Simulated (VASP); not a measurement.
KF, 4 atoms in the cell. It takes space group P2_1/m (No. 11, monoclinic). The conventional cell has a = 4.408 Å, b = 5.271 Å, c = 4.486 Å, α = 90.00°, β = 118.27°, γ = 90.00°. K (site symmetry m) has 5 F at 2.59 to 2.64 Å within 3.4 Å. F (site symmetry m) has 5 K at 2.59 to 2.64 Å within 3.4 Å.  This cell differs from its parent crystal: shear xy strain +4.0%.

* Program: VASP 6.6.1
* Task: single point
* Functional: PBE
* Potentials or basis: VASP PAW PBE potentials, release 64 (K_sv, F)
* Cutoff: 520 eV
* k mesh: 6 × 6 × 6
* Occupations: fermi-dirac, width 0.02 eV
* Spin: no spin polarisation
* Dipole correction: no
* Further INCAR settings: ALGO = Normal; EDIFF = 1e-06; NBANDS = 24

Potentials or basis: VASP PAW PBE potentials, release 64 (K_sv, F).

Launch:

```console
$ cat potpaw_PBE.64/K_sv/POTCAR potpaw_PBE.64/F/POTCAR > POTCAR
$ mpirun -np 1 vasp_std > vasp.out
```

Hardware: 1 thread of Intel(R) Xeon(R) Platinum 8488C (Sapphire Rapids), on a shared host.

**Question.** Estimate the wall time of this run.

**Answer.** Run time: 80 s on 1 thread of Intel(R) Xeon(R) Platinum 8488C (Sapphire Rapids) (shared host), peak memory 0.29 GiB. Counts: scf iterations 14, k points 80.
